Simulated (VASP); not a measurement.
# Tl (Fd-3m) in VASP: notebook, part 2 of 2

VASP 6.6.1. Earlier steps stand in the parts before.

### 3 Single point, PBE (46.26 Å³/atom)

This run uses another cell than the first one, of 46.26 Å³/atom.

File INCAR:

```
ALGO     = Normal         # electronic algorithm
EDIFF    = 1E-7           # SCF threshold, eV
ENCUT    = 520            # plane-wave cutoff, eV
GGA      = PE             # functional
ISIF     = 2              # what is computed and relaxed
ISMEAR   = -1             # smearing method
LASPH    = True           # aspherical terms in the spheres
LCHARG   = False          # write CHGCAR
LREAL    = False          # projectors in reciprocal space
LWAVE    = False          # write WAVECAR
NBANDS   = 20             # bands
NELM     = 80             # most SCF steps
PREC     = Accurate       # precision mode
SIGMA    = 0.05           # smearing width, eV
```

File KPOINTS:

```
k-points
0
Gamma
  9 9 9
```

File POSCAR:

```
Tl
1.0
    0.0000000000      3.5898482202      3.5898482202
    3.5898482202      0.0000000000      3.5898482202
    3.5898482202      3.5898482202      0.0000000000
Tl
2
Direct
    0.0000000000      0.0000000000      0.0000000000
    0.2500000000      0.2500000000      0.2500000000
```

Potentials or basis: VASP PAW PBE potentials, release 64 (Tl_d).

Started as:

```console
$ cat potpaw_PBE.64/Tl_d/POTCAR > POTCAR
$ mpirun -np 1 vasp_std > vasp.out
```

OUTCAR:

```text
EDIFF = 1E-7
   ENCUT = 520
   GGA = PE
   ISIF = 2
   ISMEAR = -1
   LASPH = True
   LREAL = False
   NELM = 80
   PREC = Accurate

 ion  position               nearest neighbor table
   1  0.000  0.000  0.000-   2 3.11   2 3.11   2 3.11   2 3.11
   2  0.250  0.250  0.250-   1 3.11   1 3.11   1 3.11   1 3.11

  LATTYP: Found a face centered cubic cell.
 ALAT       =     7.1796964404

  Lattice vectors:

 A1 = (   0.0000000000,   3.5898482202,   3.5898482202)
 A2 = (   3.5898482202,   0.0000000000,   3.5898482202)
 A3 = (   3.5898482202,   3.5898482202,   0.0000000000)

Analysis of symmetry for initial positions (statically):
=====================================================================
 Subroutine PRICEL returns:
 Original cell was already a primitive cell.

 Routine SETGRP: Setting up the symmetry group for a
 face centered cubic supercell.

 Subroutine GETGRP returns: Found 48 space group operations
 (whereof 24 operations were pure point group operations)
 out of a pool of 48 trial point group operations.

The static configuration has the point symmetry T_d .
 The point group associated with its full space group is O_h .

Analysis of symmetry for dynamics (positions and initial velocities):
=====================================================================
 Subroutine PRICEL returns:
 Original cell was already a primitive cell.

 Routine SETGRP: Setting up the symmetry group for a
 face centered cubic supercell.

 Subroutine GETGRP returns: Found 48 space group operations
 (whereof 24 operations were pure point group operations)
 out of a pool of 48 trial point group operations.

The dynamic configuration has the point symmetry T_d .
 The point group associated with its full space group is O_h .

 Subroutine INISYM returns: Found 48 space group operations
 (whereof 24 operations are pure point group operations),
 and found     1 'primitive' translations

----------------------------------------------------------------------------------------

                                     Primitive cell

  volume of cell :      92.5248

  direct lattice vectors                    reciprocal lattice vectors
     0.000000000  3.589848220  3.589848220    -0.139281655  0.139281655  0.139281655
     3.589848220  0.000000000  3.589848220     0.139281655 -0.139281655  0.139281655
     3.589848220  3.589848220  0.000000000     0.139281655  0.139281655 -0.139281655

  length of vectors
     5.076812040  5.076812040  5.076812040     0.241242902  0.241242902  0.241242902

  position of ions in fractional coordinates (direct lattice)
     0.000000000  0.000000000  0.000000000
     0.250000000  0.250000000  0.250000000

  ion indices of the primitive-cell ions
   primitive index   ion index
                 1           1
                 2           2

----------------------------------------------------------------------------------------

 KPOINTS: k-points

Automatic generation of k-mesh.
 Grid dimensions read from file:
 generate k-points for:    9    9    9

 Generating k-lattice:

  Cartesian coordinates                     Fractional coordinates (reciprocal lattice)
    -0.015475739  0.015475739  0.015475739     0.111111111  0.000000000  0.000000000
     0.015475739 -0.015475739  0.015475739     0.000000000  0.111111111  0.000000000
     0.015475739  0.015475739 -0.015475739     0.000000000  0.000000000  0.111111111

  Length of vectors
     0.026804767  0.026804767  0.026804767

  Shift w.r.t. Gamma in fractional coordinates (k-lattice)
     0.000000000  0.000000000  0.000000000

 Subroutine IBZKPT returns following result:
 ===========================================

 Found     35 irreducible k-points:

 Following reciprocal coordinates:
            Coordinates               Weight
  0.000000  0.000000  0.000000      1.000000
  0.111111  0.000000  0.000000      8.000000
  0.222222  0.000000  0.000000      8.000000
  0.333333  0.000000  0.000000      8.000000
  0.444444  0.000000  0.000000      8.000000
  0.111111  0.111111  0.000000      6.000000
[... 16 lines left out ...]
 -0.333333  0.333333  0.000000     12.000000
  0.444444  0.444444  0.000000      6.000000
 [... further k-points ...]
   k-points           NKPTS =     35   k-points in BZ     NKDIM =     35   number of bands    NBANDS=     20
   number of dos      NEDOS =    301   number of ions     NIONS =      2
   total plane-waves  NPLWV =  64000
   dimension x,y,z NGX =    40 NGY =   40 NGZ =   40
   dimension x,y,z NGXF=    80 NGYF=   80 NGZF=   80
   ions per type =               2
   NGX,Y,Z   is equivalent  to a cutoff of  13.10, 13.10, 13.10 a.u.
   NGXF,Y,Z  is equivalent  to a cutoff of  26.20, 26.20, 26.20 a.u.
 SYSTEM =  unknown system
   PREC   = accura    normal or accurate (medium, high low for compatibility)
   ISTART =      0    job   : 0-new  1-cont  2-samecut
   ICHARG =      2    charge: 1-file 2-atom 10-const
   ISPIN  =      1    spin polarized calculation?
   LNONCOLLINEAR =      F non collinear calculations
   LSORBIT =      F    spin-orbit coupling
   LASPH  =      T    aspherical Exc in radial PAW
   ENCUT  =  520.0 eV  38.22 Ry    6.18 a.u.   9.44  9.44  9.44*2*pi/ulx,y,z
   NELM   =     80;   NELMIN=  2; NELMDL= -5     # of ELM steps
   EDIFF  = 0.1E-06   stopping-criterion for ELM
   LREAL  =      F    real-space projection
   EDIFFG = 0.1E-05   stopping-criterion for IOM
   NSW    =      0    number of steps for IOM
   IBRION =     -1    ionic relax: 0-MD 1-quasi-New 2-CG
   NFREE  =      0    steps in history (QN), initial steepest desc. (CG)
   ISIF   =      2    stress and relaxation
   ISYM   =      2    0-nonsym 1-usesym 2-fastsym
   POTIM  = 0.5000    time-step for ionic-motion
   TEBEG  =    0.0;   TEEND  =   0.0 temperature during run
   PSTRESS=    0.0 pullay stress
   NELECT =      26.0000    total number of electrons
   NUPDOWN=      -1.0000    fix difference up-down
   EMIN   =  10.00;   EMAX   =-10.00  energy-range for DOS
   EFERMI =   0.00;   METHOD = LEGACY
   ISMEAR =    -1;   SIGMA  =   0.05  broadening in eV -4-tet -1-fermi 0-gaus
   EFERMI_NEDOS =   21; number of points for ismear=-14 and -15
   IALGO  =     38    algorithm
   IMIX   =      4    mixing-type and parameters
     AMIX     =   0.40;   BMIX     =  1.00
     AMIX_MAG =   1.60;   BMIX_MAG =  1.00
  volume/ion in A,a.u.               =      46.26       312.19
  Fermi-wavevector in a.u.,A,eV,Ry     =   1.072292  2.026339 15.644126  1.149811
  Thomas-Fermi vector in A             =   2.208058
   LORBIT       =      0    0 simple, 1 ext, 2 COOP (PROOUT), +10 PAW based schemes
   GGA     = PE    functional components
   LHFCALC =     F    Hartree Fock is set to
   AEXX    =    0.0000 exact exchange contribution
   IVDW    =     0    specifies the selected vdW correction
   LEPSILON=     F    determine dielectric tensor
   LRPA    =     F    only Hartree local field effects (RPA)
 non-spin polarized calculation
  energy-cutoff  :      520.00
  volume of cell :       92.52
 maximum number of plane-waves:      2518
 NGX is ok and might be reduce to    40
   NGX = 19   NGY = 19   NGZ = 19

 number of electron      26.0000006 magnetization

 Free energy of the ion-electron system (eV)
  ---------------------------------------------------
  ext. energy  EPLUGINS =         0.00000000
  ---------------------------------------------------
  free energy    TOTEN  =        -3.70725460 eV

  energy without entropy =       -3.68906122  energy(sigma->0) =       -3.69815791

 E-fermi :   2.5590     XC(G=0):  -7.7261

 val. band max:        2.4987649524   @ k =   0.4444   0.3333   0.0000
 cond. band min:       2.5633039206   @ k =  -0.3333   0.3333   0.1111
 fundamental gap:      0.0645389682
 Fermi energy:         2.5589695262

 k-point     1 :       0.0000    0.0000    0.0000
  band No.  band energies     occupation
      1      -9.2464      2.00000
      2      -9.2464      2.00000
      3      -9.2464      2.00000
      4      -9.1785      2.00000
      5      -9.1785      2.00000
      6      -8.7104      2.00000
[... 12 lines left out ...]
     19       7.2714      0.00000
     20      10.9423      0.00000
[... 507 lines left out ...]
 k-point    24 :       0.4444    0.4444    0.0000
  band No.  band energies     occupation
      1      -9.3119      2.00000
      2      -9.3119      2.00000
      3      -9.2090      2.00000
      4      -9.1242      2.00000
      5      -8.9598      2.00000
      6      -8.8688      2.00000
[... 12 lines left out ...]
     19      10.7491      0.00000
     20      12.0622      0.00000

 [... further k-points ...]

------------------------ aborting loop because EDIFF is reached ----------------------------------------

  FORCE on cell =-STRESS in cart. coord.  units (eV):
  Direction    XX          YY          ZZ          XY          YZ          ZX
  --------------------------------------------------------------------------------------
  -------------------------------------------------------------------------------------
  Total       -0.1943723     -0.1943723     -0.1943723     -0.0000000     -0.0000000     -0.0000000
  in kB       -3.3657878     -3.3657878     -3.3657878     -0.0000000     -0.0000000     -0.0000000
  external PRESSURE =      -3.3657878 kB  Pullay stress =       0.0000000 kB

 VOLUME and BASIS-vectors are now :
 -----------------------------------------------------------------------------
  energy-cutoff  :      520.00
  volume of cell :       92.52
      direct lattice vectors                 reciprocal lattice vectors
     0.000000000  3.589848220  3.589848220    -0.139281655  0.139281655  0.139281655
     3.589848220  0.000000000  3.589848220     0.139281655 -0.139281655  0.139281655
     3.589848220  3.589848220  0.000000000     0.139281655  0.139281655 -0.139281655

 POSITION                                       TOTAL-FORCE (eV/Angst)
 -----------------------------------------------------------------------------------
      0.00000      0.00000      0.00000        -0.000000      0.000000     -0.000000
      1.79492      1.79492      1.79492         0.000000     -0.000000      0.000000
 -----------------------------------------------------------------------------------
    total drift:                               -0.000000      0.000000      0.000000

  FREE ENERGIE OF THE ION-ELECTRON SYSTEM (eV)
  ---------------------------------------------------
  free  energy   TOTEN  =        -3.7072546035 eV

  energy  without entropy=       -3.6890612161  energy(sigma->0) =       -3.69815791
```

Run time: 89 s. Hardware: 1 thread of Intel Xeon 8259CL, shared host; peak memory 0.25 GiB.

Results:

```yaml
Free_energy: -3.7073 eV
Pressure: -0.3 GPa
Band_gap_on_the_k_mesh: zero (bands 13 and 14 overlap by 2.59 eV)
```

Caveat: spin-orbit coupling is left out, which moves the levels of the heavy elements.
